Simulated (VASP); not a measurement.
# Ca (Fm-3m) in VASP: a series of runs

Ca is run at these levels: r2SCAN; tasks: single point, relaxation of cell and atoms.

Program: VASP 6.6.1. These are calculated values, not measurements. Logs are shortened: lines on timing, memory, paths and dates and some standing lists are left out, and cuts for length are marked.

### Step 1. The cell of the first run

It takes space group Fm-3m (No. 225, cubic). Conventional cell: a = 5.573 Å, b = 5.573 Å, c = 5.573 Å, α = 90.00°, β = 90.00°, γ = 90.00°. Ca (site symmetry m-3m) has 12 Ca at 3.94 Å within 5.2 Å.

### Step 2. Single point, r2SCAN

Contents of POSCAR:

```
Ca
1.0
    0.0000000000      2.7865846422      2.7865846422
    2.7865846422      0.0000000000      2.7865846422
    2.7865846422      2.7865846422      0.0000000000
Ca
1
Direct
    0.0000000000      0.0000000000      0.0000000000
```

Contents of INCAR.step1:

```
SYSTEM = Ca
PREC = Accurate
ENCUT = 520
ISMEAR = 0
SIGMA = 0.1
LREAL = .FALSE.
LASPH = .TRUE.
NELM = 80
NBANDS = 11
GGA = PE
ALGO = Normal
EDIFF = 1E-4
LWAVE = .TRUE.
LCHARG = .FALSE.
```

Contents of INCAR.step2:

```
SYSTEM = Ca
PREC = Accurate
ENCUT = 520
EDIFF = 1E-7
ISMEAR = 0
SIGMA = 0.1
LREAL = .FALSE.
LASPH = .TRUE.
NELM = 80
ALGO = Normal
ISIF = 2
LWAVE = .FALSE.
LCHARG = .FALSE.
METAGGA = R2SCAN
LMIXTAU = .TRUE.
NBANDS = 11
ISTART = 1
```

Contents of KPOINTS:

```
Automatic mesh
0
G
  14 14 14
  0 0 0
```

Potentials or basis: VASP PAW PBE potentials, release 64 (Ca_sv).

The run is started by

```
> cat potpaw_PBE.64/Ca_sv/POTCAR > POTCAR
> cp INCAR.step1 INCAR
> mpirun -np 1 vasp_std > vasp.out
> cp INCAR.step2 INCAR
> mpirun -np 1 vasp_std > vasp.out
```

OUTCAR:

```text
SYSTEM = Ca
   PREC = Accurate
   ENCUT = 520
   EDIFF = 1E-7
   ISMEAR = 0
   LREAL = .FALSE.
   LASPH = .TRUE.
   NELM = 80
   ISIF = 2
   METAGGA = R2SCAN
   ISTART = 1

 ion  position               nearest neighbor table
   1  0.000  0.000  0.000-

  LATTYP: Found a face centered cubic cell.
 ALAT       =     5.5731692844

  Lattice vectors:

 A1 = (   0.0000000000,   2.7865846422,   2.7865846422)
 A2 = (   2.7865846422,   0.0000000000,   2.7865846422)
 A3 = (   2.7865846422,   2.7865846422,   0.0000000000)

Analysis of symmetry for initial positions (statically):
=====================================================================
 Subroutine PRICEL returns:
 Original cell was already a primitive cell.

 Routine SETGRP: Setting up the symmetry group for a
 face centered cubic supercell.

 Subroutine GETGRP returns: Found 48 space group operations
 (whereof 48 operations were pure point group operations)
 out of a pool of 48 trial point group operations.

The static configuration has the point symmetry O_h .

Analysis of symmetry for dynamics (positions and initial velocities):
=====================================================================
 Subroutine PRICEL returns:
 Original cell was already a primitive cell.

 Routine SETGRP: Setting up the symmetry group for a
 face centered cubic supercell.

 Subroutine GETGRP returns: Found 48 space group operations
 (whereof 48 operations were pure point group operations)
 out of a pool of 48 trial point group operations.

The dynamic configuration has the point symmetry O_h .

 Subroutine INISYM returns: Found 48 space group operations
 (whereof 48 operations are pure point group operations),
 and found     1 'primitive' translations

----------------------------------------------------------------------------------------

                                     Primitive cell

  volume of cell :      43.2760

  direct lattice vectors                    reciprocal lattice vectors
     0.000000000  2.786584642  2.786584642    -0.179431119  0.179431119  0.179431119
     2.786584642  0.000000000  2.786584642     0.179431119 -0.179431119  0.179431119
     2.786584642  2.786584642  0.000000000     0.179431119  0.179431119 -0.179431119

  length of vectors
     3.940825794  3.940825794  3.940825794     0.310783814  0.310783814  0.310783814

  position of ions in fractional coordinates (direct lattice)
     0.000000000  0.000000000  0.000000000

  ion indices of the primitive-cell ions
   primitive index   ion index
                 1           1

----------------------------------------------------------------------------------------

 KPOINTS: Automatic mesh

Automatic generation of k-mesh.
 Grid dimensions read from file:
 generate k-points for:   14   14   14

 Generating k-lattice:

  Cartesian coordinates                     Fractional coordinates (reciprocal lattice)
    -0.012816508  0.012816508  0.012816508     0.071428571  0.000000000  0.000000000
     0.012816508 -0.012816508  0.012816508     0.000000000  0.071428571  0.000000000
     0.012816508  0.012816508 -0.012816508     0.000000000  0.000000000  0.071428571

  Length of vectors
     0.022198844  0.022198844  0.022198844

  Shift w.r.t. Gamma in fractional coordinates (k-lattice)
     0.000000000  0.000000000  0.000000000

 Subroutine IBZKPT returns following result:
 ===========================================

 Found    104 irreducible k-points:

 Following reciprocal coordinates:
            Coordinates               Weight
  0.000000  0.000000  0.000000      1.000000
  0.071429  0.000000  0.000000      8.000000
  0.142857  0.000000  0.000000      8.000000
  0.214286  0.000000  0.000000      8.000000
  0.285714  0.000000  0.000000      8.000000
  0.357143  0.000000  0.000000      8.000000
[... 16 lines left out ...]
  0.214286  0.142857  0.000000     24.000000
  0.285714  0.142857  0.000000     24.000000
 [... further k-points ...]
   k-points           NKPTS =    104   k-points in BZ     NKDIM =    104   number of bands    NBANDS=     11
   number of dos      NEDOS =    301   number of ions     NIONS =      1
   total plane-waves  NPLWV =  27000
   dimension x,y,z NGX =    30 NGY =   30 NGZ =   30
   dimension x,y,z NGXF=    60 NGYF=   60 NGZF=   60
   ions per type =               1
   NGX,Y,Z   is equivalent  to a cutoff of  12.66, 12.66, 12.66 a.u.
   NGXF,Y,Z  is equivalent  to a cutoff of  25.31, 25.31, 25.31 a.u.
 SYSTEM =  Ca
   PREC   = accura    normal or accurate (medium, high low for compatibility)
   ISTART =      1    job   : 0-new  1-cont  2-samecut
   ICHARG =      0    charge: 1-file 2-atom 10-const
   ISPIN  =      1    spin polarized calculation?
   LNONCOLLINEAR =      F non collinear calculations
   LSORBIT =      F    spin-orbit coupling
   LASPH  =      T    aspherical Exc in radial PAW
   ENCUT  =  520.0 eV  38.22 Ry    6.18 a.u.   7.33  7.33  7.33*2*pi/ulx,y,z
   NELM   =     80;   NELMIN=  2; NELMDL=  0     # of ELM steps
   EDIFF  = 0.1E-06   stopping-criterion for ELM
   LREAL  =      F    real-space projection
   EDIFFG = 0.1E-05   stopping-criterion for IOM
   NSW    =      0    number of steps for IOM
   IBRION =     -1    ionic relax: 0-MD 1-quasi-New 2-CG
   NFREE  =      0    steps in history (QN), initial steepest desc. (CG)
   ISIF   =      2    stress and relaxation
   ISYM   =      2    0-nonsym 1-usesym 2-fastsym
   POTIM  = 0.5000    time-step for ionic-motion
   TEBEG  =    0.0;   TEEND  =   0.0 temperature during run
   PSTRESS=    0.0 pullay stress
   NELECT =      10.0000    total number of electrons
   NUPDOWN=      -1.0000    fix difference up-down
   EMIN   =  10.00;   EMAX   =-10.00  energy-range for DOS
   EFERMI =   0.00;   METHOD = LEGACY
   ISMEAR =     0;   SIGMA  =   0.10  broadening in eV -4-tet -1-fermi 0-gaus
   EFERMI_NEDOS =   21; number of points for ismear=-14 and -15
   IALGO  =     38    algorithm
   IMIX   =      4    mixing-type and parameters
     AMIX     =   0.40;   BMIX     =  1.00
     AMIX_MAG =   1.60;   BMIX_MAG =  1.00
  volume/ion in A,a.u.               =      43.28       292.04
  Fermi-wavevector in a.u.,A,eV,Ry     =   1.004599  1.898416 13.731251  1.009218
  Thomas-Fermi vector in A             =   2.137225
   LORBIT       =      0    0 simple, 1 ext, 2 COOP (PROOUT), +10 PAW based schemes
   METAGGA = R2SCAN    functional components
   LHFCALC =     F    Hartree Fock is set to
   AEXX    =    0.0000 exact exchange contribution
   IVDW    =     0    specifies the selected vdW correction
   LEPSILON=     F    determine dielectric tensor
   LRPA    =     F    only Hartree local field effects (RPA)
 non-spin polarized calculation
 Gauss-broadening in eV      SIGMA  =   0.10
  energy-cutoff  :      520.00
  volume of cell :       43.28
 maximum number of plane-waves:      1211
 NGX is ok and might be reduce to    30

 number of electron       9.9999998 magnetization

 Free energy of the ion-electron system (eV)
  ---------------------------------------------------
  ext. energy  EPLUGINS =         0.00000000
  ---------------------------------------------------
  free energy    TOTEN  =        -7.03522329 eV

  energy without entropy =       -7.02900576  energy(sigma->0) =       -7.03211452

 E-fermi :   1.8914     XC(G=0):  -8.1377

 val. band max:        1.8624538603   @ k =  -0.3571   0.5000   0.1429
 cond. band min:       1.8953114811   @ k =  -0.4286   0.0714   0.0000
 fundamental gap:      0.0328576207
 Fermi energy:         1.8913933791

 k-point     1 :       0.0000    0.0000    0.0000
  band No.  band energies     occupation
      1     -41.9404      2.00000
      2     -21.9714      2.00000
      3     -21.9714      2.00000
      4     -21.9713      2.00000
      5      -2.3450      2.00000
      6       4.5698      0.00000
      7       4.5698      0.00000
      8       4.5698      0.00000
      9       5.6689      0.00000
     10       5.6689      0.00000
     11      11.3948      0.00000

 k-point     2 :       0.0714    0.0000    0.0000
  band No.  band energies     occupation
      1     -41.9398      2.00000
      2     -21.9781      2.00000
      3     -21.9723      2.00000
      4     -21.9722      2.00000
      5      -2.2543      2.00000
      6       4.4635      0.00000
      7       4.6041      0.00000
      8       4.6042      0.00000
      9       5.6373      0.00000
     10       5.6373      0.00000
     11      11.4997      0.00000

 k-point     3 :       0.1429    0.0000    0.0000
  band No.  band energies     occupation
      1     -41.9380      2.00000
      2     -21.9968      2.00000
      3     -21.9748      2.00000
      4     -21.9747      2.00000
      5      -1.9865      2.00000
      6       4.1747      0.00000
      7       4.6814      0.00000
      8       4.6815      0.00000
      9       5.5799      0.00000
     10       5.5799      0.00000
     11      11.3539      0.00000

 k-point     4 :       0.2143    0.0000    0.0000
  band No.  band energies     occupation
      1     -41.9355      2.00000
      2     -22.0238      2.00000
      3     -21.9785      2.00000
      4     -21.9784      2.00000
      5      -1.5544      2.00000
      6       3.7632      0.00000
      7       4.7194      0.00000
      8       4.7194      0.00000
      9       5.6032      0.00000
     10       5.6032      0.00000
     11      10.2345      0.00000

 k-point     5 :       0.2857    0.0000    0.0000
  band No.  band energies     occupation
      1     -41.9326      2.00000
      2     -22.0536      2.00000
      3     -21.9825      2.00000
      4     -21.9825      2.00000
      5      -0.9799      2.00000
      6       3.2710      0.00000
      7       4.6567      0.00000
      8       4.6567      0.00000
      9       5.7824      0.00000
     10       5.7824      0.00000
     11       9.1614      0.00000
[... 211 lines left out ...]
 k-point    21 :      -0.0714    0.0714    0.0000
  band No.  band energies     occupation
      1     -41.9388      2.00000
      2     -21.9874      2.00000
      3     -21.9762      2.00000
      4     -21.9726      2.00000
      5      -2.1047      2.00000
      6       4.3081      0.00000
      7       4.6338      0.00000
      8       4.6685      0.00000
      9       5.5156      0.00000
     10       5.6710      0.00000
     11      11.6215      0.00000

 k-point    22 :       0.1429    0.1429    0.0000
  band No.  band energies     occupation
      1     -41.9372      2.00000
      2     -21.9961      2.00000
      3     -21.9805      2.00000
      4     -21.9805      2.00000
      5      -1.8688      2.00000
      6       4.0988      0.00000
      7       4.7531      0.00000
      8       4.7531      0.00000
      9       5.1961      0.00000
     10       5.7887      0.00000
     11      11.9129      0.00000

 k-point    23 :       0.2143    0.1429    0.0000
  band No.  band energies     occupation
      1     -41.9353      2.00000
      2     -22.0136      2.00000
      3     -21.9850      2.00000
      4     -21.9840      2.00000
      5      -1.5524      2.00000
      6       3.8434      0.00000
      7       4.7506      0.00000
      8       4.8437      0.00000
      9       5.0960      0.00000
     10       5.8497      0.00000
     11      11.2281      0.00000

 k-point    24 :       0.2857    0.1429    0.0000
  band No.  band energies     occupation
      1     -41.9328      2.00000
      2     -22.0379      2.00000
      3     -21.9896      2.00000
      4     -21.9882      2.00000
      5      -1.0817      2.00000
      6       3.5017      0.00000
      7       4.5045      0.00000
      8       4.8751      0.00000
      9       5.3221      0.00000
     10       5.9725      0.00000
     11      10.0062      0.00000

 [... further k-points ...]

------------------------ aborting loop because EDIFF is reached ----------------------------------------

  FORCE on cell =-STRESS in cart. coord.  units (eV):
  Direction    XX          YY          ZZ          XY          YZ          ZX
  --------------------------------------------------------------------------------------
  -------------------------------------------------------------------------------------
  Total        0.0019636      0.0019636      0.0019636      0.0000000      0.0000000      0.0000000
  in kB        0.0726968      0.0726968      0.0726968      0.0000000      0.0000000      0.0000000
  external PRESSURE =       0.0726968 kB  Pullay stress =       0.0000000 kB

 VOLUME and BASIS-vectors are now :
 -----------------------------------------------------------------------------
  energy-cutoff  :      520.00
  volume of cell :       43.28
      direct lattice vectors                 reciprocal lattice vectors
     0.000000000  2.786584642  2.786584642    -0.179431119  0.179431119  0.179431119
     2.786584642  0.000000000  2.786584642     0.179431119 -0.179431119  0.179431119
     2.786584642  2.786584642  0.000000000     0.179431119  0.179431119 -0.179431119

 POSITION                                       TOTAL-FORCE (eV/Angst)
 -----------------------------------------------------------------------------------
      0.00000      0.00000      0.00000        -0.000000     -0.000000      0.000000
 -----------------------------------------------------------------------------------
    total drift:                               -0.000000     -0.000000      0.000000

  FREE ENERGIE OF THE ION-ELECTRON SYSTEM (eV)
  ---------------------------------------------------
  free  energy   TOTEN  =        -7.0352232908 eV

  energy  without entropy=       -7.0290057578  energy(sigma->0) =       -7.03211452
```

Wall time 3.3 min (1 thread of Intel Xeon 8481C, shared host); peak memory 0.2 GiB.

What came out:

- Free energy: -7.0352 eV
- Pressure: 0.0 GPa
- Band gap on the k mesh: zero (bands 5 and 6 overlap by 0.52 eV)

Caveat: the PAW data sets were made with another functional, which shifts forces and pressure a little.

### Step 3. Relaxation of cell and atoms, r2SCAN

Contents of POSCAR:

```
Ca
1.0
    0.0000000000      2.7884079385      2.7884079385
    2.7884079385      0.0000000000      2.7884079385
    2.7884079385      2.7884079385      0.0000000000
Ca
1
Direct
    0.0000000000      0.0000000000      0.0000000000
```

Contents of INCAR.step1:

```
PREC = Accurate ; ENCUT = 600
ISMEAR = 0 ; SIGMA = 0.1
LREAL = False ; LASPH = True
NELM = 60 ; GGA = PE
ALGO = Normal ; EDIFF = 1E-4
LWAVE = True ; LCHARG = False
```

Contents of INCAR.step2:

```
PREC = Accurate ; ENCUT = 600
EDIFF = 1E-6 ; ISMEAR = 0
SIGMA = 0.1 ; LREAL = False
LASPH = True ; NELM = 60
ALGO = Normal ; ISIF = 3
LWAVE = False ; LCHARG = False
METAGGA = R2SCAN ; LMIXTAU = True
IBRION = 2 ; NSW = 100
EDIFFG = -0.005 ; ISTART = 1
```

Contents of KPOINTS:

```
regular mesh
0
Gamma
  14 14 14
```

Potentials or basis: VASP PAW PBE potentials, release 64 (Ca_sv).

The run is started by

```
> cat potpaw_PBE.64/Ca_sv/POTCAR > POTCAR
> cp INCAR.step1 INCAR
> mpirun -np 1 vasp_std > vasp.out
> cp INCAR.step2 INCAR
> mpirun -np 1 vasp_std > vasp.out
```

It took 2.3 min on 1 thread of Intel Xeon 8481C, shared host; peak memory 0.23 GiB.

Results (log left out):

```
Free energy                           : -7.0367 eV
Relaxed volume                        : 43.31 Å³/atom
Relaxed cell                          : a = 3.942 Å, b = 3.942 Å, c = 3.942 Å, α = 60.00°, β = 60.00°, γ = 60.00°
Space group after relaxing (to 0.1 Å) : Fm-3m (No. 225)
Ionic steps                           : 2
Pressure after relaxing               : 0.0 GPa
Band gap on the k mesh                : zero (bands 5 and 6 overlap by 0.53 eV)
```

Final structure:
```cif
data_structure
_symmetry_space_group_name_H-M 'P 1'
_symmetry_Int_Tables_number 1
_cell_length_a 3.9419
_cell_length_b 3.9419
_cell_length_c 3.9419
_cell_angle_alpha 60.000
_cell_angle_beta 60.000
_cell_angle_gamma 60.000
_cell_volume 43.31
loop_
_atom_site_label
_atom_site_type_symbol
_atom_site_fract_x
_atom_site_fract_y
_atom_site_fract_z
_atom_site_occupancy
Ca1 Ca 0.00000 0.00000 0.00000 1
```

Levels at points of the mesh, in eV from the Fermi level:
```csv
k point,band 1,band 2,band 3,band 4,band 5,band 6,band 7,band 8,band 9
"(0.00, 0.00, 0.00)",-43.83,-23.87,-23.87,-23.87,-4.24,2.68,2.68,2.68,3.78
"(0.50, 0.00, 0.00)",-43.82,-24.00,-23.88,-23.88,-0.93,-0.29,2.54,2.54,4.47
"(0.50, 0.50, 0.00)",-43.82,-23.99,-23.91,-23.91,-0.37,0.78,0.90,4.46,4.66
```

Caveat: the PAW data sets were made with another functional, which shifts forces and pressure a little.

The gap in the log of VASP goes by the Fermi energy; the results here count the filled bands.